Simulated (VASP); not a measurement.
Here is a VASP 6.6.1 calculation.

Contents of INCAR:

```
PREC = Accurate ; ENCUT = 520
EDIFF = 1E-6 ; ISMEAR = -1
SIGMA = 0.05 ; LREAL = False
LASPH = True ; NELM = 120
ALGO = Normal ; ISIF = 2
LWAVE = False ; LCHARG = True
GGA = PS ; LELF = True
LVHAR = True ; NELECT = 96.0
ISYM = 0 ; NBANDS = 67
GGA_COMPAT = False
```

File KPOINTS:

```
Automatic mesh
0
Gamma
  1 1 1
  0.25 0.25 0.25
```

The input POSCAR:

```
Mg13O12
1.0
    0.0000000000      4.2144040000      4.2144040000
    4.2144040000      0.0000000000      4.2144040000
    6.3216060000      6.3216060000      0.0000000000
O Mg
12 13
Direct
    0.7427580000      0.2419760000      0.1860430000
    0.2467570000      0.7459050000      0.5003500000
    0.7488430000      0.2479430000      0.8444540000
    0.2599660000      0.7591770000      0.1471890000
    0.7576230000      0.2567390000      0.4976710000
    0.2449830000      0.7441580000      0.8288880000
    0.2446380000      0.2585510000      0.4938780000
    0.7455980000      0.7472220000      0.1739620000
    0.7582890000      0.7434070000      0.8383080000
    0.2480940000      0.2447950000      0.1739790000
    0.2442080000      0.2575940000      0.8384110000
    0.7595130000      0.7436900000      0.4938020000
    0.9412330000      0.0120060000      0.0316160000
    0.9977830000      0.0003600000      0.6687940000
    0.4968120000      0.5136690000      0.3308150000
    0.0145800000      0.9959670000      0.3307660000
    0.5128680000      0.4405140000      0.0315170000
    0.5012150000      0.4969230000      0.6687990000
    0.0006780000      0.4999130000      0.0040520000
    0.4851610000      0.9843280000      0.3459450000
    0.9997200000      0.4987890000      0.6684740000
    0.5142410000      0.0134480000      0.0190930000
    0.9971400000      0.4962180000      0.3372170000
    0.5425020000      0.0413820000      0.5842360000
    0.3892760000      0.8886530000      0.8834750000
```

Potentials or basis: VASP PAW PBE potentials, release 64 (O, Mg).

Command:

```bash
$ cat potpaw_PBE.64/O/POTCAR potpaw_PBE.64/Mg/POTCAR > POTCAR
$ mpirun -np 1 vasp_std > vasp.out
```

(1) What does it give for the largest force?

Results:

(1) 0.063 eV/Å.

Caveat: the k points lie up to 1.29 Å⁻¹ apart, too coarse for converged energies, forces and pressures; the cell carries a net charge on a neutralising background, which shifts energy and pressure; the PAW data sets were made with another functional, which shifts forces and pressure a little.

The PBEsol single point behind this (25 atoms in its input) took 80 s (wall time) on one MPI rank of Intel Xeon 8481C. The host was shared with other jobs, which can slow a run.
